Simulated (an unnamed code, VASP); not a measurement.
## Al9H: VASP beside the unnamed code

Contents of INCAR:

```
SYSTEM = Al9H
PREC = Accurate
ENCUT = 520
EDIFF = 1E-7
ISMEAR = 0
SIGMA = 0.1
LREAL = .False.
LASPH = .True.
NELM = 60
ALGO = Normal
ISIF = 2
LWAVE = .False.
LCHARG = .False.
LDIPOL = .True.
IDIPOL = 3
DIPOL = 0.5 0.5 0.315
GGA = PE
NBANDS = 25
```

The input KPOINTS:

```
regular mesh
0
Gamma
  9 3 1
  0 0 0
```

POSCAR

```
Al9H
1.0
    2.8543223330      0.0000000000      0.0000000000
   -1.4271611665      9.7033329366      0.0000000000
    0.0000000000      0.0000000000     21.7902708969
Al H
9 1
Direct
    0.5324485604      0.0648971207      0.1835681630
    0.6709687938      0.3419375876      0.2292758741
    0.2986728405      0.5973456810      0.2384174163
    0.9263768872      0.8527537744      0.2475589585
    0.0639738222      0.1277383808      0.2937147080
    0.1995905480      0.4042696935      0.3452583266
    0.8288544886      0.6597110299      0.3524478004
    0.4526361687      0.9111292155      0.3607640453
    0.5925232094      0.1814597089      0.4034034702
    0.5925232094      0.1814597089      0.4983999946
```

Input for the unnamed code:

```yaml
crystal:
  lattice:
    - [2.854322333, 0.0, 0.0]
    - [-1.4271611665, 9.7033329366, 0.0]
    - [0.0, 0.0, 21.7902708969]
  atoms:
    - { symbol: Al, position: [0.5324485604, 0.0648971207, 0.183568163] }
    - { symbol: Al, position: [0.6709687938, 0.3419375876, 0.2292758741] }
    - { symbol: Al, position: [0.2986728405, 0.597345681, 0.2384174163] }
    - { symbol: Al, position: [0.9263768872, 0.8527537744, 0.2475589585] }
    - { symbol: Al, position: [0.0639738222, 0.1277383808, 0.293714708] }
    - { symbol: Al, position: [0.199590548, 0.4042696935, 0.3452583266] }
    - { symbol: Al, position: [0.8288544886, 0.6597110299, 0.3524478004] }
    - { symbol: Al, position: [0.4526361687, 0.9111292155, 0.3607640453] }
    - { symbol: Al, position: [0.5925232094, 0.1814597089, 0.4034034702] }
    - { symbol: H, position: [0.5925232094, 0.1814597089, 0.4983999946] }
basis:
  ecutwfc: 420
kpoints:
  mp_grid: { grid: [9, 3, 1] }
hamiltonian:
  xc: pbe
scf:
  occupations: { method: gaussian, width: 0.1 }
output:
  forces: true
  eigenvalues: true
efield:
  axis: 3
  dipole_correction: true
  ramp_width: 0.04
```

Alike in both runs: task single point; functional PBE; k mesh 9 × 3 × 1; occupations gaussian, width 0.1 eV; no spin polarisation.

```csv
,VASP,unnamed code
version,VASP 6.6.1,unnamed code
potentials or method,"VASP PAW PBE potentials, release 64 (Al, H)","scalar-relativistic, plane waves, PAW"
plane-wave cutoff (eV),520,420
valence electrons in the cell,28,28
```

```tsv
	VASP	unnamed code	unnamed code less VASP
gap on the k mesh at the Fermi level (eV)	none	none	-
rms of the force components (eV/Å)	0.546	0.546	+0.0003
```

Atom by atom the forces differ by 0.001 eV/Å (rms over components). A gap of «none» marks a metal or a gap that the smearing closes.

Time and hardware:

|  | VASP | unnamed code |
| --- | --- | --- |
| wall time | not given | 9.7 s |
| run on | 1 core | 1 thread |
| processor | Intel Xeon 6975P-C (Granite Rapids) | Intel Xeon 6975P-C (Granite Rapids) |
| launch command | `mpirun -np 1 vasp_std > vasp.out` | `dft run input.yaml --threads 1 --pin off --max-ram 3072MiB --backend cpu --events-out ev --progress --plain --runs-dir out` |

Each run was timed once on a host shared with other jobs, which can slow it. A run may also have computed things that aren't shown. The unnamed code was a development build.
